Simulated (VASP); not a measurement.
# SnTe2 (P-1) in VASP: single point with PBEsol

Aim: the single point of SnTe2 with PBEsol.

All numbers are computed with VASP 6.6.1; they aren't measurements. Logs are shortened: lines on timing, memory, paths and dates and some standing lists are left out, and cuts for length are marked.

## Step 1: The cell of the first run

The typed cell holds 6 atoms: a = 4.364 Å, b = 4.160 Å, c = 12.403 Å, α = 105.17°, β = 82.85°, γ = 118.46°.

## Step 2: Single point, PBEsol

The input, INCAR:

```
PREC = Accurate ; ENCUT = 520
EDIFF = 1E-6 ; ISMEAR = -1
SIGMA = 0.05 ; LREAL = F
LASPH = T ; NELM = 80
ALGO = Normal ; ISIF = 2
LWAVE = F ; LCHARG = F
GGA = PS ; NBANDS = 35
```

The input, KPOINTS:

```
regular mesh
0
Gamma
  6 6 2
```

The input, POSCAR:

```
SnTe2
1.0
    4.3538802225      0.1312243841      0.2709127665
   -2.0610094444      3.5726198995     -0.5425302697
    0.8253864507     -1.4355424547     12.2921206491
Sn Te
2 4
Direct
    0.3842334446      0.6957541531      0.2537156029
    0.5694518956      0.2882898974      0.7536510818
    0.7088825064      0.4958730421      0.4089045724
    0.7086177372      0.2202392808      0.0985461332
    0.2450567794      0.7637993847      0.9088185615
    0.2448155241      0.4881755820      0.5984619273
```

Potentials or basis: VASP PAW PBE potentials, release 64 (Sn_d, Te).

Command:

```
$ cat potpaw_PBE.64/Sn_d/POTCAR potpaw_PBE.64/Te/POTCAR > POTCAR
$ mpirun -np 1 vasp_std > vasp.out
```

OUTCAR:

```text
PREC = Accurate
   ENCUT = 520
   EDIFF = 1E-6
   ISMEAR = -1
   LREAL = F
   LASPH = T
   NELM = 80
   ISIF = 2
   GGA = PS

 ion  position               nearest neighbor table
   1  0.384  0.696  0.254-   3 3.01   4 3.01   4 3.10   3 3.10   4 3.19   3 3.19
   2  0.569  0.288  0.754-   6 3.01   5 3.01   5 3.10   6 3.10   5 3.19   6 3.19
   3  0.709  0.496  0.409-   6 2.90   1 3.01   1 3.10   1 3.19   6 3.53
   4  0.709  0.220  0.099-   5 2.90   1 3.01   1 3.10   1 3.19   5 3.54
   5  0.245  0.764  0.909-   4 2.90   2 3.01   2 3.10   2 3.19   4 3.54
   6  0.245  0.488  0.598-   3 2.90   2 3.01   2 3.10   2 3.19   3 3.53

  LATTYP: Found a triclinic cell.
 ALAT       =     4.1600134579
 B/A-ratio  =     3.4769027916
 C/A-ratio  =     1.0491009058
 COS(alpha) =     0.0027314323
 COS(beta)  =     0.4765267431
 COS(gamma) =     0.4947120180

  Lattice vectors:

 A1 = (   2.0610094444,  -3.5726198995,   0.5425302697)
 A2 = (   1.0037616600,  -9.4135416279, -10.9354426065)
 A3 = (   4.3538802225,   0.1312243841,   0.2709127665)

Analysis of symmetry for initial positions (statically):
=====================================================================
 Subroutine PRICEL returns:
 Original cell was already a primitive cell.

 Routine SETGRP: Setting up the symmetry group for a
 triclinic supercell.

 Subroutine GETGRP returns: Found  1 space group operations
 (whereof  1 operations were pure point group operations)
 out of a pool of  2 trial point group operations.

The static configuration has the point symmetry C_1 .

Analysis of symmetry for dynamics (positions and initial velocities):
=====================================================================
 Subroutine PRICEL returns:
 Original cell was already a primitive cell.

 Routine SETGRP: Setting up the symmetry group for a
 triclinic supercell.

 Subroutine GETGRP returns: Found  1 space group operations
 (whereof  1 operations were pure point group operations)
 out of a pool of  2 trial point group operations.

The dynamic configuration has the point symmetry C_1 .

 Subroutine INISYM returns: Found  1 space group operations
 (whereof  1 operations are pure point group operations),
 and found     1 'primitive' translations

----------------------------------------------------------------------------------------

                                     Primitive cell

  volume of cell :     191.0784

  direct lattice vectors                    reciprocal lattice vectors
     4.353880222  0.131224384  0.270912767     0.225751528  0.130241694  0.000051678
    -2.061009444  3.572619899 -0.542530270    -0.010477021  0.278915892  0.033276861
     0.825386451 -1.435542455 12.292120649    -0.005437880  0.009439883  0.082820510

  length of vectors
     4.364273887  4.160013458 12.403155848     0.260627424  0.281089296  0.083533938

  position of ions in fractional coordinates (direct lattice)
     0.384233445  0.695754153  0.253715603
     0.569451896  0.288289897  0.753651082
     0.708882506  0.495873042  0.408904572
     0.708617737  0.220239281  0.098546133
     0.245056779  0.763799385  0.908818561
     0.244815524  0.488175582  0.598461927

  ion indices of the primitive-cell ions
   primitive index   ion index
                 1           1
                 2           2
                 3           3
                 4           4
                 5           5
                 6           6

----------------------------------------------------------------------------------------

 KPOINTS: regular mesh

Automatic generation of k-mesh.
 Grid dimensions read from file:
 generate k-points for:    6    6    2

 Generating k-lattice:

  Cartesian coordinates                     Fractional coordinates (reciprocal lattice)
     0.037625255  0.021706949  0.000008613     0.166666667  0.000000000 -0.000000000
    -0.001746170  0.046485982  0.005546144    -0.000000000  0.166666667  0.000000000
    -0.002718940  0.004719941  0.041410255    -0.000000000  0.000000000  0.500000000

  Length of vectors
     0.043437904  0.046848216  0.041766969

  Shift w.r.t. Gamma in fractional coordinates (k-lattice)
     0.000000000  0.000000000  0.000000000

 Subroutine IBZKPT returns following result:
 ===========================================

 Found     40 irreducible k-points:

 Following reciprocal coordinates:
            Coordinates               Weight
  0.000000  0.000000  0.000000      1.000000
  0.166667  0.000000  0.000000      2.000000
  0.333333 -0.000000  0.000000      2.000000
  0.500000  0.000000  0.000000      1.000000
 -0.000000  0.166667 -0.000000      2.000000
  0.166667  0.166667 -0.000000      2.000000
[... 16 lines left out ...]
  0.333333 -0.000000  0.500000      2.000000
  0.500000  0.000000  0.500000      1.000000
 [... further k-points ...]
   k-points           NKPTS =     40   k-points in BZ     NKDIM =     40   number of bands    NBANDS=     35
   number of dos      NEDOS =    301   number of ions     NIONS =      6
   total plane-waves  NPLWV =  98304
   dimension x,y,z NGX =    32 NGY =   32 NGZ =   96
   dimension x,y,z NGXF=    64 NGYF=   64 NGZF=  192
   ions per type =               2   4
   NGX,Y,Z   is equivalent  to a cutoff of  12.19, 12.79, 12.87 a.u.
   NGXF,Y,Z  is equivalent  to a cutoff of  24.38, 25.58, 25.73 a.u.
 SYSTEM =  unknown system
   PREC   = accura    normal or accurate (medium, high low for compatibility)
   ISTART =      0    job   : 0-new  1-cont  2-samecut
   ICHARG =      2    charge: 1-file 2-atom 10-const
   ISPIN  =      1    spin polarized calculation?
   LNONCOLLINEAR =      F non collinear calculations
   LSORBIT =      F    spin-orbit coupling
   LASPH  =      T    aspherical Exc in radial PAW
   ENCUT  =  520.0 eV  38.22 Ry    6.18 a.u.   8.11  7.73 23.06*2*pi/ulx,y,z
   NELM   =     80;   NELMIN=  2; NELMDL= -5     # of ELM steps
   EDIFF  = 0.1E-05   stopping-criterion for ELM
   LREAL  =      F    real-space projection
   EDIFFG = 0.1E-04   stopping-criterion for IOM
   NSW    =      0    number of steps for IOM
   IBRION =     -1    ionic relax: 0-MD 1-quasi-New 2-CG
   NFREE  =      0    steps in history (QN), initial steepest desc. (CG)
   ISIF   =      2    stress and relaxation
   ISYM   =      2    0-nonsym 1-usesym 2-fastsym
   POTIM  = 0.5000    time-step for ionic-motion
   TEBEG  =    0.0;   TEEND  =   0.0 temperature during run
   PSTRESS=    0.0 pullay stress
   NELECT =      52.0000    total number of electrons
   NUPDOWN=      -1.0000    fix difference up-down
   EMIN   =  10.00;   EMAX   =-10.00  energy-range for DOS
   EFERMI =   0.00;   METHOD = LEGACY
   ISMEAR =    -1;   SIGMA  =   0.05  broadening in eV -4-tet -1-fermi 0-gaus
   EFERMI_NEDOS =   21; number of points for ismear=-14 and -15
   IALGO  =     38    algorithm
   IMIX   =      4    mixing-type and parameters
     AMIX     =   0.40;   BMIX     =  1.00
     AMIX_MAG =   1.60;   BMIX_MAG =  1.00
  volume/ion in A,a.u.               =      31.85       214.91
  Fermi-wavevector in a.u.,A,eV,Ry     =   1.060894  2.004799 15.313308  1.125496
  Thomas-Fermi vector in A             =   2.196291
   LORBIT       =      0    0 simple, 1 ext, 2 COOP (PROOUT), +10 PAW based schemes
   GGA     = PS    functional components
   LHFCALC =     F    Hartree Fock is set to
   AEXX    =    0.0000 exact exchange contribution
   IVDW    =     0    specifies the selected vdW correction
   LEPSILON=     F    determine dielectric tensor
   LRPA    =     F    only Hartree local field effects (RPA)
 non-spin polarized calculation
  energy-cutoff  :      520.00
  volume of cell :      191.08
 maximum number of plane-waves:      5164
   NGX = 17   NGY = 15   NGZ = 47

 number of electron      51.9999996 magnetization

 Free energy of the ion-electron system (eV)
  ---------------------------------------------------
  ext. energy  EPLUGINS =         0.00000000
  ---------------------------------------------------
  free energy    TOTEN  =       -23.11207857 eV

  energy without entropy =      -23.10146541  energy(sigma->0) =      -23.10677199

 E-fermi :   6.4736     XC(G=0):  -9.5342

 val. band max:        6.3436242767   @ k =   0.5000   0.1667   0.0000
 cond. band min:       6.5326370820   @ k =  -0.3333   0.1667   0.5000
 fundamental gap:      0.1890128053
 Fermi energy:         6.4735899399

 k-point     1 :       0.0000    0.0000    0.0000
  band No.  band energies     occupation
      1     -15.1956      2.00000
      2     -15.1956      2.00000
      3     -15.1918      2.00000
      4     -15.1918      2.00000
      5     -15.1805      2.00000
      6     -15.1805      2.00000
[... 27 lines left out ...]
     34      10.2331      0.00000
     35      10.5646      0.00000

 k-point     2 :       0.1667    0.0000    0.0000
  band No.  band energies     occupation
      1     -15.1956      2.00000
      2     -15.1956      2.00000
      3     -15.1901      2.00000
      4     -15.1900      2.00000
      5     -15.1821      2.00000
      6     -15.1821      2.00000
[... 27 lines left out ...]
     34       9.9280      0.00000
     35      11.0398      0.00000

 k-point     3 :       0.3333   -0.0000    0.0000
  band No.  band energies     occupation
      1     -15.1961      2.00000
      2     -15.1960      2.00000
      3     -15.1912      2.00000
      4     -15.1911      2.00000
      5     -15.1808      2.00000
      6     -15.1808      2.00000
[... 27 lines left out ...]
     34      10.2205      0.00000
     35      11.5547      0.00000
[... 723 lines left out ...]
 k-point    23 :       0.3333   -0.0000    0.5000
  band No.  band energies     occupation
      1     -15.1961      2.00000
      2     -15.1961      2.00000
      3     -15.1911      2.00000
      4     -15.1911      2.00000
      5     -15.1808      2.00000
      6     -15.1808      2.00000
[... 27 lines left out ...]
     34       9.9587      0.00000
     35      11.9286      0.00000

 k-point    24 :       0.5000    0.0000    0.5000
  band No.  band energies     occupation
      1     -15.1965      2.00000
      2     -15.1965      2.00000
      3     -15.1932      2.00000
      4     -15.1932      2.00000
      5     -15.1786      2.00000
      6     -15.1786      2.00000
[... 27 lines left out ...]
     34       9.9226      0.00000
     35      12.4413      0.00000

 [... further k-points ...]

------------------------ aborting loop because EDIFF is reached ----------------------------------------

  FORCE on cell =-STRESS in cart. coord.  units (eV):
  Direction    XX          YY          ZZ          XY          YZ          ZX
  --------------------------------------------------------------------------------------
  -------------------------------------------------------------------------------------
  Total       -0.0173437     -0.0129060      0.0391338     -0.0091388      0.0085723      0.0052383
  in kB       -0.1454254     -0.1082157      0.3281340     -0.0766281      0.0718784      0.0439225
  external PRESSURE =       0.0248310 kB  Pullay stress =       0.0000000 kB

 VOLUME and BASIS-vectors are now :
 -----------------------------------------------------------------------------
  energy-cutoff  :      520.00
  volume of cell :      191.08
      direct lattice vectors                 reciprocal lattice vectors
     4.353880222  0.131224384  0.270912767     0.225751528  0.130241694  0.000051678
    -2.061009444  3.572619899 -0.542530270    -0.010477021  0.278915892  0.033276861
     0.825386451 -1.435542455 12.292120649    -0.005437880  0.009439883  0.082820510

 POSITION                                       TOTAL-FORCE (eV/Angst)
 -----------------------------------------------------------------------------------
      0.44836      2.17187      2.84533        -0.007186     -0.003125     -0.000300
      2.50721      0.02278      9.26184         0.007225      0.003137      0.000409
      2.40189      1.27759      4.94932         0.010223      0.000805     -0.000404
      2.71266      0.73835      1.28383         0.007992      0.008653     -0.000410
      0.24288      1.45627     10.82331        -0.007994     -0.008647      0.000412
      0.55373      0.91707      7.15784        -0.010261     -0.000823      0.000294
 -----------------------------------------------------------------------------------
    total drift:                                0.000046      0.000041      0.000184

  FREE ENERGIE OF THE ION-ELECTRON SYSTEM (eV)
  ---------------------------------------------------
  free  energy   TOTEN  =       -23.1120785724 eV

  energy  without entropy=      -23.1014654133  energy(sigma->0) =      -23.10677199
```

Run time: 2.3 min. Hardware: 1 thread of AMD EPYC 9R45 (Zen 5), shared host; peak memory 0.4 GiB.

Results:

| Property | Result |
| --- | --- |
| Free energy | -23.1121 eV |
| Pressure | 0.0 GPa |
| Largest force | 0.012 eV/Å |
| Band gap on the k mesh | zero (bands 26 and 27 overlap by 0.51 eV) |

Forces in eV/Å, atoms in the order of the input:
```
Sn  -0.007 -0.003  0.000
Sn   0.007  0.003  0.000
Te   0.010  0.001  0.000
Te   0.008  0.009  0.000
Te  -0.008 -0.009  0.000
Te  -0.010 -0.001  0.000
```

Caveat: semilocal functionals underestimate gaps, and a narrow one can read as zero; the PAW data sets were made with another functional, which shifts forces and pressure a little; spin-orbit coupling is left out, which moves the levels of the heavy elements.

The gap in the log of VASP goes by the Fermi energy; the results here count the filled bands.